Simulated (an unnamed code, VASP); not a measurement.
Two plane-wave programs on PbO

The input INCAR:

```
SYSTEM = PbO
PREC = Accurate
ENCUT = 520
EDIFF = 1E-7
ISMEAR = -1
SIGMA = 0.05
LREAL = .False.
LASPH = .True.
NELM = 100
ALGO = Normal
ISIF = 2
LWAVE = .False.
LCHARG = .True.
GGA = PE
LELF = .True.
LVHAR = .True.
NBANDS = 50
```

File KPOINTS:

```
regular mesh
0
Gamma
  5 5 6
  0 0 0
```

File POSCAR:

```
PbO
1.0
    5.9912449446      0.0000000000      0.0000000000
    0.0000000000      5.5833998156      0.0000000000
    0.0000000000      0.0000000000      4.8360236167
Pb O
4 4
Direct
    0.7690000000      0.5140000000      0.2500000000
    0.2310000000      0.4860000000      0.7500000000
    0.7690000000      0.9860000000      0.7500000000
    0.2310000000      0.0140000000      0.2500000000
    0.1320000000      0.5820000000      0.2500000000
    0.8680000000      0.4180000000      0.7500000000
    0.1320000000      0.9180000000      0.7500000000
    0.8680000000      0.0820000000      0.2500000000
```

input.yaml

```yaml
crystal:
  lattice:
    - [5.9912449446, 0.0, 0.0]
    - [0.0, 5.5833998156, 0.0]
    - [0.0, 0.0, 4.8360236167]
  atoms:
    - { symbol: Pb, position: [0.769, 0.514, 0.25] }
    - { symbol: Pb, position: [0.231, 0.486, 0.75] }
    - { symbol: Pb, position: [0.769, 0.986, 0.75] }
    - { symbol: Pb, position: [0.231, 0.014, 0.25] }
    - { symbol: O, position: [0.132, 0.582, 0.25] }
    - { symbol: O, position: [0.868, 0.418, 0.75] }
    - { symbol: O, position: [0.132, 0.918, 0.75] }
    - { symbol: O, position: [0.868, 0.082, 0.25] }
hamiltonian:
  xc: pbe
  pseudopotentials: { kind: paw }
kpoints:
  mp_grid: { grid: [5, 5, 6] }
scf:
  occupations: { method: fermi_dirac, width: 0.05 }
output:
  forces: true
  stress: true
  eigenvalues: true
  write_density: true
  write_potential: true
  elf: true
  volumetric_format: npy
```

Alike in both runs: task single point; functional PBE; k mesh 5 × 5 × 6; occupations fermi-dirac, width 0.05 eV; no spin polarisation.

|  | VASP | unnamed code |
| --- | --- | --- |
| version | VASP 6.6.1 | unnamed code |
| potentials or method | VASP PAW PBE potentials, release 64 (Pb_d, O) | unnamed-code PAW |
| plane-wave cutoff (eV) | 520 | 420 |
| valence electrons in the cell | 80 | 80 |

```tsv
	VASP	unnamed code	unnamed code less VASP
gap on the k mesh at the Fermi level (eV)	1.89	1.89	+0.003
least direct gap on the mesh (eV)	2.07	2.07	+0.002
pressure (GPa)	-2.2	-2.3	-0.02
traceless stress, the component that is largest in VASP (GPa)	2.87	2.72	-0.151
rms of the force components (eV/Å)	0.511	0.512	+0.0012
```

Atom by atom the forces differ by 0.020 eV/Å (rms over components). With one functional, cell and mesh, what is left measures potentials, basis and numerics.

Neither program's run includes spin-orbit coupling. Noted on the unnamed code's run: odd divisions of the mesh miss points on the zone boundary, where band edges often lie, so the gap on the mesh can be too wide.

How long it took:

- unnamed code: 6.4 s of wall time on 4 threads of an Arm Neoverse V1, started by `dft run input.yaml --threads 4 --pin off --max-ram 11264MiB --backend cpu --events-out ev --progress --plain --runs-dir out`.

Each time is that of a single run on a shared host, so it is rough. A time includes anything else that the run computed. The unnamed code was a development build. These times show the scale of the cost.
